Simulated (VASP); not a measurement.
The system is Al3BP4.

```
Al B P
1.0
     5.17008    0.00000    0.00000
     0.00000    5.17008    0.00000
     0.00000    0.00000    5.17008
Al B P
3 1 4
Cartesian
  0.0000 2.5850 2.5850
  2.5850 0.0000 2.5850
  2.5850 2.5850 0.0000
  0.0000 0.0000 0.0000
  2.5850 0.0000 0.0000
  0.0000 2.5850 0.0000
  0.0000 0.0000 2.5850
  2.5850 2.5850 2.5850
```

The cell was generated, and may not be a known phase.

* Program: VASP 6.6.1
* Task: relaxation of cell and atoms
* Functional: PBE
* Potentials or basis: VASP PAW PBE potentials, release 64 (Al, B, P)
* Cutoff: 500 eV
* k mesh: 3 × 3 × 3
* Occupations: gaussian, width 0.2 eV
* Spin: no spin polarisation

At the start: pressure -11.0 GPa; volume 17.27 Å³/atom.

Problem. How do energy, volume and symmetry change on relaxing?

Solution. Over 3 steps the energy falls by 83.4 meV/atom and the volume is 15.11 Å³/atom (-12.5 %); space group Pm-3m (No. 221, to 0.1 Å) before and after.

Step by step:
```
step  energy change (eV)  largest force (eV/Å)  pressure (GPa)  volume (Å³)
   1              0.0000                0.0000          -10.98       138.19
   2             -0.5900                0.0000            5.11       115.85
   3             -0.6675                0.0000            0.03       120.87
```

Final structure:
```cif
data_structure
_symmetry_space_group_name_H-M 'P 1'
_symmetry_Int_Tables_number 1
_cell_length_a 4.9443
_cell_length_b 4.9443
_cell_length_c 4.9443
_cell_angle_alpha 90.000
_cell_angle_beta 90.000
_cell_angle_gamma 90.000
_cell_volume 120.87
loop_
_atom_site_label
_atom_site_type_symbol
_atom_site_fract_x
_atom_site_fract_y
_atom_site_fract_z
_atom_site_occupancy
Al1 Al 0.00000 0.50000 0.50000 1
Al2 Al 0.50000 0.00000 0.50000 1
Al3 Al 0.50000 0.50000 0.00000 1
B1 B 0.00000 0.00000 0.00000 1
P1 P 0.50000 0.00000 0.00000 1
P2 P 0.00000 0.50000 0.00000 1
P3 P 0.00000 0.00000 0.50000 1
P4 P 0.50000 0.50000 0.50000 1
```

Caveat: the k points lie up to 0.42 Å⁻¹ apart in the final cell, too coarse for converged energies and pressures of a metal.

Run time: the PBE cell relaxation behind this (8 atoms in its input) took 43 s on one MPI rank of Intel Xeon 8481C. The command was `mpirun -np 1 vasp_std > vasp.out`. The host was shared with other jobs, which can slow a run.
